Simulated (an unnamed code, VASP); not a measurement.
**Rb in VASP and in the unnamed code**

```
Rb
1.0
     8.86563    0.00000    0.00000
     0.00000    8.86563    0.00000
     0.00000    0.00000    8.86563
Rb
8
Direct
  0.00000 0.00000 0.00000
  0.50000 0.50000 0.50000
  0.25000 0.00000 0.50000
  0.75000 0.00000 0.50000
  0.50000 0.25000 0.00000
  0.50000 0.75000 0.00000
  0.00000 0.50000 0.25000
  0.00000 0.50000 0.75000
```

Alike in both runs: task relaxation of cell and atoms; functional PBEsol; k mesh 3 × 3 × 3; occupations fermi-dirac, width 0.1 eV; no spin polarisation.

|  | VASP | unnamed code |
| --- | --- | --- |
| version | VASP 6.6.1 | unnamed code |
| potentials or method | VASP PAW PBE potentials, release 64 (Rb_sv) | plane waves (420 eV) with PAW, scalar-relativistic |
| plane-wave cutoff (eV) | 600 | 420 |
| valence electrons in the cell | 72 | 72 |

|  | VASP | unnamed code | unnamed code less VASP |
| --- | --- | --- | --- |
| relaxed volume (Å³/atom) | 87.10 | 87.10 | 0.000 |
| relaxed length of the cell vector where the two differ most in proportion (Å) | 8.866 | 8.866 | 0.0000 |

VASP's potentials were made for PBE, not for PBEsol, and the unnamed code warns of the same on its side.

Noted on VASP's run: the relaxation stopped at its first step, so nothing moved.

How long it took:

- unnamed code: 4.7 s of wall time on 4 threads of an Arm Neoverse V1, started by `dft run input.yaml --threads 4 --pin off --max-ram 8192MiB --backend cpu --events-out ev --progress --plain --runs-dir out`.

Each run was timed once on a shared host, so it is rough. The unnamed code's time covers its whole relaxation, of 2 steps. The unnamed code was a development build.
